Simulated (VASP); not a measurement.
Li3ZrN2:

```xyz
6
Lattice="2.3022 -3.8204 0.0000 2.3022 3.8204 0.0000 0.0000 0.0000 3.6812" Properties=species:S:1:pos:R:3 pbc="T T T"
Li    2.3022    2.5476    0.0000
Li    2.3022   -2.5476    0.0000
Li    0.0000    0.0000    1.8406
Zr    2.3022    0.0000    0.0000
N     1.1511    1.9102    1.8406
N     1.1511   -1.9102    1.8406
```

The cell was generated, and may not be a known phase.

| Item | Value |
| --- | --- |
| Program | VASP 6.6.1 |
| Task | relaxation of cell and atoms |
| Functional | PBE |
| Potentials or basis | VASP PAW PBE potentials, release 64 (Li_sv, Zr_sv, N) |
| Cutoff | 750 eV |
| k mesh | 3 × 3 × 3 |
| Occupations | gaussian, width 0.15 eV |
| Spin | no spin polarisation |

At the start: pressure -8.8 GPa; volume 10.79 Å³/atom.

Q: How do energy, volume and symmetry change on relaxing?

A: Over 9 steps the energy falls by 332.2 meV/atom and the volume is 9.28 Å³/atom (-14.1 %); space group Cmmm (No. 65, to 0.1 Å) before and after.

The path:
```csv
step,energy change (eV),largest force (eV/Å),pressure (GPa),volume (Å³)
1,0.0000,1.0365,-8.82,64.76
2,-1.4399,0.7645,-5.85,59.05
3,-1.8341,0.6473,-1.00,55.94
4,-1.1464,0.2779,19.52,49.53
5,-1.8824,0.6155,2.03,54.61
6,-1.8822,0.6010,3.03,54.23
7,-1.9878,0.1209,1.18,55.06
8,-1.9897,0.0304,1.35,54.97
9,-1.9931,0.0110,-0.13,55.66
```

Final structure:
```cif
data_structure
_symmetry_space_group_name_H-M 'P 1'
_symmetry_Int_Tables_number 1
_cell_length_a 4.4040
_cell_length_b 4.4040
_cell_length_c 3.0496
_cell_angle_alpha 90.000
_cell_angle_beta 90.000
_cell_angle_gamma 109.782
_cell_volume 55.66
loop_
_atom_site_label
_atom_site_type_symbol
_atom_site_fract_x
_atom_site_fract_y
_atom_site_fract_z
_atom_site_occupancy
Li1 Li 0.18303 0.81697 0.00000 1
Li2 Li 0.81697 0.18303 0.00000 1
Li3 Li 0.00000 0.00000 0.50000 1
Zr1 Zr 0.50000 0.50000 0.00000 1
N1 N 0.00000 0.50000 0.50000 1
N2 N 0.50000 0.00000 0.50000 1
```

Caveat: the k points lie up to 0.69 Å⁻¹ apart in the final cell, too coarse for converged energies and pressures of a metal; a cell axis changed by over 15 % at a fixed basis, so the end point is rough.

The PBE cell relaxation behind this (6 atoms in its input) took 2.9 min of wall time on one MPI rank of Intel Xeon 8481C. Command: `mpirun -np 1 vasp_std > vasp.out`. The host was shared with other jobs.
